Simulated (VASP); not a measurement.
PbO:

```
CELL_PARAMETERS angstrom
0.00000 2.59818 2.59818
2.59818 0.00000 2.59818
2.59818 2.59818 0.00000
ATOMIC_POSITIONS crystal
Pb 0.00000 0.00000 0.00000
O 0.50000 0.50000 0.50000
```

This cell differs from its parent crystal: strain -0.3%.

Base run:

```yaml
Program: VASP 6.6.1
Functional: r2SCAN
Potentials_or_basis: VASP PAW PBE potentials, release 64 (Pb_d, O)
Cutoff: 660 eV
k_mesh: 8 × 8 × 8
Occupations: fermi-dirac, width 0.02 eV
Spin: no spin polarisation
```

Its results: band gap on the k mesh 0.36 eV; pressure 1.1 GPa.

Problem. The run is repeated on the same cell with these changes: functional from r2SCAN to PBE; cutoff from 660 eV to 600 eV. What comes out?

Solution. Band gap on the k mesh 0.60 eV; pressure 3.6 GPa.

Caveats: the structure was generated, so it needn't be the stable form of PbO; spin-orbit coupling is left out, which moves the levels of the heavy elements; the PAW data sets were made with another functional, which shifts forces and pressure a little (at least some runs); the cell stands under pressure (at least some runs).

A k mesh can miss the band edges.

Wall-clock times with 2 atoms in the input: PBE single point, 15 s; r2SCAN single point, 46 s. They ran on one MPI rank of Intel Xeon Platinum 8488C (Sapphire Rapids). Launch command: `mpirun -np 1 vasp_std > vasp.out`. This isn't a like-for-like benchmark. The hosts were shared, so the times are rough.
